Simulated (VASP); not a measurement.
# MgBeS3 (P4/mmm) in VASP: single point with PBE

Aim: the single point of MgBeS3 with PBE.

Everything below comes from runs of VASP 6.6.1. Logs are shortened: lines on timing, memory, paths and dates and some standing lists are left out, and cuts for length are marked.

### Step 1. The cell of the first run

The structure is tetragonal, space group P4/mmm (No. 123). Conventional cell: a = 4.788 Å, b = 4.788 Å, c = 3.910 Å, α = 90.00°, β = 90.00°, γ = 90.00°. Within 4.1 Å of Mg (site symmetry 4/mmm) lie 16 S at 3.09 to 3.91 Å and 4 Be at 3.39 Å and 2 Mg at 3.91 Å. Be (site symmetry 4/mmm) has 2 S at 1.96 Å within 2.6 Å. S (site symmetry mmm) has 2 S at 2.39 Å and 4 Mg at 3.09 Å and 4 Be at 3.09 Å within 3.2 Å. Within 2.6 Å of S (site symmetry 4/mmm) lie 2 Be at 1.96 Å and 4 S at 2.39 Å.

The cell was generated, and may not be a known phase.

### Step 2. Single point, PBE

Input file INCAR:

```
PREC = Accurate
ENCUT = 600
EDIFF = 1E-6
ISMEAR = 0
SIGMA = 0.2
LREAL = F
LASPH = T
NELM = 120
ALGO = Normal
ISIF = 2
LWAVE = F
LCHARG = F
GGA = PE
NBANDS = 19
GGA_COMPAT = F
```

Input file KPOINTS:

```
Automatic mesh
0
Gamma
  4 4 3
```

Input file POSCAR:

```
MgBeS3
1.0
    4.7875478171      0.0000000000      0.0000000000
    0.0000000000      4.7875478171      0.0000000000
    0.0000000000      0.0000000000      3.9103861731
Mg Be S
1 1 3
Direct
    0.0000000000      0.0000000000      0.5000000000
    0.5000000000      0.5000000000      0.5000000000
    0.0000000000      0.5000000000      0.0000000000
    0.5000000000      0.0000000000      0.0000000000
    0.5000000000      0.5000000000      0.0000000000
```

Potentials or basis: VASP PAW PBE potentials, release 64 (Mg, Be, S).

On the command line:

```sh
> cat potpaw_PBE.64/Mg/POTCAR potpaw_PBE.64/Be/POTCAR potpaw_PBE.64/S/POTCAR > POTCAR
> mpirun -np 1 vasp_std > vasp.out
```

OUTCAR:

```text
PREC = Accurate
   ENCUT = 600
   EDIFF = 1E-6
   ISMEAR = 0
   LREAL = F
   LASPH = T
   NELM = 120
   ISIF = 2
   GGA = PE

 ion  position               nearest neighbor table
   1  0.000  0.000  0.500-   3 3.09   4 3.09   3 3.09   4 3.09   3 3.09   3 3.09   4 3.09   4 3.09

   2  0.500  0.500  0.500-   5 1.96   5 1.96
   3  0.000  0.500  0.000-   5 2.39   5 2.39   1 3.09   1 3.09   1 3.09   1 3.09
   4  0.500  0.000  0.000-   5 2.39   5 2.39   1 3.09   1 3.09   1 3.09   1 3.09
   5  0.500  0.500  0.000-   2 1.96   2 1.96   4 2.39   3 2.39   4 2.39   3 2.39

  LATTYP: Found a simple tetragonal cell.
 ALAT       =     4.7875478171
 C/A-ratio  =     0.8167826876

  Lattice vectors:

 A1 = (   4.7875478171,   0.0000000000,   0.0000000000)
 A2 = (   0.0000000000,   4.7875478171,   0.0000000000)
 A3 = (   0.0000000000,   0.0000000000,   3.9103861731)

Analysis of symmetry for initial positions (statically):
=====================================================================
 Subroutine PRICEL returns:
 Original cell was already a primitive cell.

 Routine SETGRP: Setting up the symmetry group for a
 simple tetragonal supercell.

 Subroutine GETGRP returns: Found 16 space group operations
 (whereof 16 operations were pure point group operations)
 out of a pool of 16 trial point group operations.

The static configuration has the point symmetry D_4h.

Analysis of symmetry for dynamics (positions and initial velocities):
=====================================================================
 Subroutine PRICEL returns:
 Original cell was already a primitive cell.

 Routine SETGRP: Setting up the symmetry group for a
 simple tetragonal supercell.

 Subroutine GETGRP returns: Found 16 space group operations
 (whereof 16 operations were pure point group operations)
 out of a pool of 16 trial point group operations.

The dynamic configuration has the point symmetry D_4h.

 Subroutine INISYM returns: Found 16 space group operations
 (whereof 16 operations are pure point group operations),
 and found     1 'primitive' translations

----------------------------------------------------------------------------------------

                                     Primitive cell

  volume of cell :      89.6285

  direct lattice vectors                    reciprocal lattice vectors
     4.787547817  0.000000000  0.000000000     0.208875198  0.000000000  0.000000000
     0.000000000  4.787547817  0.000000000     0.000000000  0.208875198  0.000000000
     0.000000000  0.000000000  3.910386173     0.000000000  0.000000000  0.255729218

  length of vectors
     4.787547817  4.787547817  3.910386173     0.208875198  0.208875198  0.255729218

  position of ions in fractional coordinates (direct lattice)
     0.000000000  0.000000000  0.500000000
     0.500000000  0.500000000  0.500000000
     0.000000000  0.500000000  0.000000000
     0.500000000  0.000000000  0.000000000
     0.500000000  0.500000000  0.000000000

  ion indices of the primitive-cell ions
   primitive index   ion index
                 1           1
                 2           2
                 3           3
                 4           4
                 5           5

----------------------------------------------------------------------------------------

 KPOINTS: Automatic mesh

Automatic generation of k-mesh.
 Grid dimensions read from file:
 generate k-points for:    4    4    3

 Generating k-lattice:

  Cartesian coordinates                     Fractional coordinates (reciprocal lattice)
     0.052218800  0.000000000  0.000000000     0.250000000  0.000000000  0.000000000
     0.000000000  0.052218800  0.000000000     0.000000000  0.250000000  0.000000000
     0.000000000  0.000000000  0.085243073     0.000000000  0.000000000  0.333333333

  Length of vectors
     0.052218800  0.052218800  0.085243073

  Shift w.r.t. Gamma in fractional coordinates (k-lattice)
     0.000000000  0.000000000  0.000000000

 Subroutine IBZKPT returns following result:
 ===========================================

 Found     12 irreducible k-points:

 Following reciprocal coordinates:
            Coordinates               Weight
  0.000000  0.000000  0.000000      1.000000
  0.250000  0.000000  0.000000      4.000000
  0.500000  0.000000  0.000000      2.000000
  0.250000  0.250000  0.000000      4.000000
  0.500000  0.250000  0.000000      4.000000
  0.500000  0.500000  0.000000      1.000000
  0.000000  0.000000  0.333333      2.000000
  0.250000  0.000000  0.333333      8.000000
  0.500000  0.000000  0.333333      4.000000
  0.250000  0.250000  0.333333      8.000000
  0.500000  0.250000  0.333333      8.000000
  0.500000  0.500000  0.333333      2.000000
   k-points           NKPTS =     12   k-points in BZ     NKDIM =     12   number of bands    NBANDS=     19
   number of dos      NEDOS =    301   number of ions     NIONS =      5
   total plane-waves  NPLWV =  51200
   dimension x,y,z NGX =    40 NGY =   40 NGZ =   32
   dimension x,y,z NGXF=    80 NGYF=   80 NGZF=   64
   ions per type =               1   1   3
   NGX,Y,Z   is equivalent  to a cutoff of  13.89, 13.89, 13.60 a.u.
   NGXF,Y,Z  is equivalent  to a cutoff of  27.78, 27.78, 27.21 a.u.
 SYSTEM =  unknown system
   PREC   = accura    normal or accurate (medium, high low for compatibility)
   ISTART =      0    job   : 0-new  1-cont  2-samecut
   ICHARG =      2    charge: 1-file 2-atom 10-const
   ISPIN  =      1    spin polarized calculation?
   LNONCOLLINEAR =      F non collinear calculations
   LSORBIT =      F    spin-orbit coupling
   LASPH  =      T    aspherical Exc in radial PAW
   ENCUT  =  600.0 eV  44.10 Ry    6.64 a.u.   9.56  9.56  7.81*2*pi/ulx,y,z
   NELM   =    120;   NELMIN=  2; NELMDL= -5     # of ELM steps
   EDIFF  = 0.1E-05   stopping-criterion for ELM
   LREAL  =      F    real-space projection
   EDIFFG = 0.1E-04   stopping-criterion for IOM
   NSW    =      0    number of steps for IOM
   IBRION =     -1    ionic relax: 0-MD 1-quasi-New 2-CG
   NFREE  =      0    steps in history (QN), initial steepest desc. (CG)
   ISIF   =      2    stress and relaxation
   ISYM   =      2    0-nonsym 1-usesym 2-fastsym
   POTIM  = 0.5000    time-step for ionic-motion
   TEBEG  =    0.0;   TEEND  =   0.0 temperature during run
   PSTRESS=    0.0 pullay stress
   NELECT =      22.0000    total number of electrons
   NUPDOWN=      -1.0000    fix difference up-down
   EMIN   =  10.00;   EMAX   =-10.00  energy-range for DOS
   EFERMI =   0.00;   METHOD = LEGACY
   ISMEAR =     0;   SIGMA  =   0.20  broadening in eV -4-tet -1-fermi 0-gaus
   EFERMI_NEDOS =   21; number of points for ismear=-14 and -15
   IALGO  =     38    algorithm
   IMIX   =      4    mixing-type and parameters
     AMIX     =   0.40;   BMIX     =  1.00
     AMIX_MAG =   1.60;   BMIX_MAG =  1.00
  volume/ion in A,a.u.               =      17.93       120.97
  Fermi-wavevector in a.u.,A,eV,Ry     =   1.025023  1.937013 14.295272  1.050673
  Thomas-Fermi vector in A             =   2.158842
   LORBIT       =      0    0 simple, 1 ext, 2 COOP (PROOUT), +10 PAW based schemes
   GGA     = PE    functional components
   LHFCALC =     F    Hartree Fock is set to
   AEXX    =    0.0000 exact exchange contribution
   IVDW    =     0    specifies the selected vdW correction
   LEPSILON=     F    determine dielectric tensor
   LRPA    =     F    only Hartree local field effects (RPA)
 non-spin polarized calculation
 Gauss-broadening in eV      SIGMA  =   0.20
  energy-cutoff  :      600.00
  volume of cell :       89.63
 maximum number of plane-waves:      3035
 NGX is ok and might be reduce to    40

 number of electron      22.0000000 magnetization

 Free energy of the ion-electron system (eV)
  ---------------------------------------------------
  ext. energy  EPLUGINS =         0.00000000
  ---------------------------------------------------
  free energy    TOTEN  =       -16.95701216 eV

  energy without entropy =      -16.92953231  energy(sigma->0) =      -16.94327224

 E-fermi :   5.7831     XC(G=0):  -9.5414

 val. band max:        5.6238448624   @ k =   0.0000   0.0000   0.3333
 cond. band min:       5.8218515788   @ k =   0.2500   0.0000   0.3333
 fundamental gap:      0.1980067164
 Fermi energy:         5.7831071779

 k-point     1 :       0.0000    0.0000    0.0000
  band No.  band energies     occupation
      1     -11.4600      2.00000
      2      -7.0824      2.00000
      3      -5.5830      2.00000
      4      -2.7161      2.00000
      5      -2.7161      2.00000
      6      -1.6646      2.00000
[... 11 lines left out ...]
     18      10.6848      0.00000
     19      10.6848      0.00000

 k-point     2 :       0.2500    0.0000    0.0000
  band No.  band energies     occupation
      1     -11.2507      2.00000
      2      -7.6420      2.00000
      3      -6.0955      2.00000
      4      -2.6130      2.00000
      5      -1.5717      2.00000
      6      -0.8605      2.00000
[... 11 lines left out ...]
     18      10.9218      0.00000
     19      11.6705      0.00000

 k-point     3 :       0.5000    0.0000    0.0000
  band No.  band energies     occupation
      1     -10.9753      2.00000
      2      -8.3204      2.00000
      3      -6.2084      2.00000
      4      -2.4984      2.00000
      5      -1.4697      2.00000
      6       1.1342      2.00000
[... 11 lines left out ...]
     18      11.3445      0.00000
     19      11.4421      0.00000

 k-point     4 :       0.2500    0.2500    0.0000
  band No.  band energies     occupation
      1     -11.0263      2.00000
      2      -7.7543      2.00000
      3      -7.0260      2.00000
      4      -1.4785      2.00000
      5      -0.9484      2.00000
      6      -0.6175      2.00000
[... 11 lines left out ...]
     18      11.1547      0.00000
     19      12.3524      0.00000

 k-point     5 :       0.5000    0.2500    0.0000
  band No.  band energies     occupation
      1     -10.7214      2.00000
      2      -8.2750      2.00000
      3      -7.3116      2.00000
      4      -1.3762      2.00000
      5      -0.6652      2.00000
      6       0.0115      2.00000
[... 11 lines left out ...]
     18      11.0666      0.00000
     19      12.2565      0.00000

 k-point     6 :       0.5000    0.5000    0.0000
  band No.  band energies     occupation
      1     -10.3506      2.00000
      2      -8.2280      2.00000
      3      -8.2280      2.00000
      4      -1.2735      2.00000
      5      -0.5681      2.00000
      6       2.4320      2.00000
[... 11 lines left out ...]
     18      11.9703      0.00000
     19      11.9703      0.00000

 k-point     7 :       0.0000    0.0000    0.3333
  band No.  band energies     occupation
      1     -11.3381      2.00000
      2      -6.9299      2.00000
      3      -5.4991      2.00000
      4      -2.7203      2.00000
      5      -2.4242      2.00000
      6      -2.4242      2.00000
[... 11 lines left out ...]
     18      10.2124      0.00000
     19      11.3046      0.00000

 k-point     8 :       0.2500    0.0000    0.3333
  band No.  band energies     occupation
      1     -11.1385      2.00000
      2      -7.4600      2.00000
      3      -5.9904      2.00000
      4      -2.5414      2.00000
      5      -2.3275      2.00000
      6      -0.6182      2.00000
[... 11 lines left out ...]
     18      10.0475      0.00000
     19      11.0940      0.00000

 k-point     9 :       0.5000    0.0000    0.3333
  band No.  band energies     occupation
      1     -10.8808      2.00000
      2      -8.1069      2.00000
      3      -6.1103      2.00000
      4      -2.3094      2.00000
      5      -2.2209      2.00000
      6       0.6140      2.00000
[... 11 lines left out ...]
     18      10.8263      0.00000
     19      12.4058      0.00000

 k-point    10 :       0.2500    0.2500    0.3333
  band No.  band energies     occupation
      1     -10.9240      2.00000
      2      -7.5726      2.00000
      3      -6.8759      2.00000
      4      -2.3637      2.00000
      5      -0.7000      2.00000
      6      -0.3825      2.00000
[... 11 lines left out ...]
     18      11.9123      0.00000
     19      11.9385      0.00000

 k-point    11 :       0.5000    0.2500    0.3333
  band No.  band energies     occupation
      1     -10.6385      2.00000
      2      -8.0703      2.00000
      3      -7.1591      2.00000
      4      -2.1363      2.00000
      5      -0.4349      2.00000
      6       0.4702      2.00000
[... 11 lines left out ...]
     18      11.9175      0.00000
     19      12.1896      0.00000

 k-point    12 :       0.5000    0.5000    0.3333
  band No.  band energies     occupation
      1     -10.2947      2.00000
      2      -8.0327      2.00000
      3      -8.0327      2.00000
      4      -1.9166      2.00000
      5       0.0142      2.00000
      6       1.0415      2.00000
[... 11 lines left out ...]
     18      11.8720      0.00000
     19      12.0420      0.00000

------------------------ aborting loop because EDIFF is reached ----------------------------------------

  FORCE on cell =-STRESS in cart. coord.  units (eV):
  Direction    XX          YY          ZZ          XY          YZ          ZX
  --------------------------------------------------------------------------------------
  -------------------------------------------------------------------------------------
  Total       -0.0887582     -0.0887582      0.1997114      0.0000000      0.0000000      0.0000000
  in kB       -1.5866210     -1.5866210      3.5699942      0.0000000      0.0000000      0.0000000
  external PRESSURE =       0.1322508 kB  Pullay stress =       0.0000000 kB

 VOLUME and BASIS-vectors are now :
 -----------------------------------------------------------------------------
  energy-cutoff  :      600.00
  volume of cell :       89.63
      direct lattice vectors                 reciprocal lattice vectors
     4.787547817  0.000000000  0.000000000     0.208875198  0.000000000  0.000000000
     0.000000000  4.787547817  0.000000000     0.000000000  0.208875198  0.000000000
     0.000000000  0.000000000  3.910386173     0.000000000  0.000000000  0.255729218

 POSITION                                       TOTAL-FORCE (eV/Angst)
 -----------------------------------------------------------------------------------
      0.00000      0.00000      1.95519         0.000000      0.000000      0.000000
      2.39377      2.39377      1.95519         0.000000      0.000000      0.000000
      0.00000      2.39377      0.00000         0.000000      0.000000      0.000000
      2.39377      0.00000      0.00000         0.000000      0.000000      0.000000
      2.39377      2.39377      0.00000         0.000000      0.000000      0.000000
 -----------------------------------------------------------------------------------
    total drift:                                0.000000      0.000000     -0.000000

  FREE ENERGIE OF THE ION-ELECTRON SYSTEM (eV)
  ---------------------------------------------------
  free  energy   TOTEN  =       -16.9570121642 eV

  energy  without entropy=      -16.9295323070  energy(sigma->0) =      -16.94327224
```

Run time: 26 s. Hardware: 1 thread of Intel Xeon (Emerald Rapids), shared host; peak memory 0.23 GiB.

What came out:

```
Free energy            : -16.9570 eV
Pressure               : 0.0 GPa
Band gap on the k mesh : zero (bands 11 and 12 overlap by 2.04 eV)
```

Stress tensor (GPa, compression positive):
```
-0.16  0.00  0.00
 0.00 -0.16  0.00
 0.00  0.00  0.36
```

Caveat: the k points lie up to 0.54 Å⁻¹ apart, too coarse for converged energies and pressures of a metal.

The gap in the log of VASP goes by the Fermi energy; the results here count the filled bands.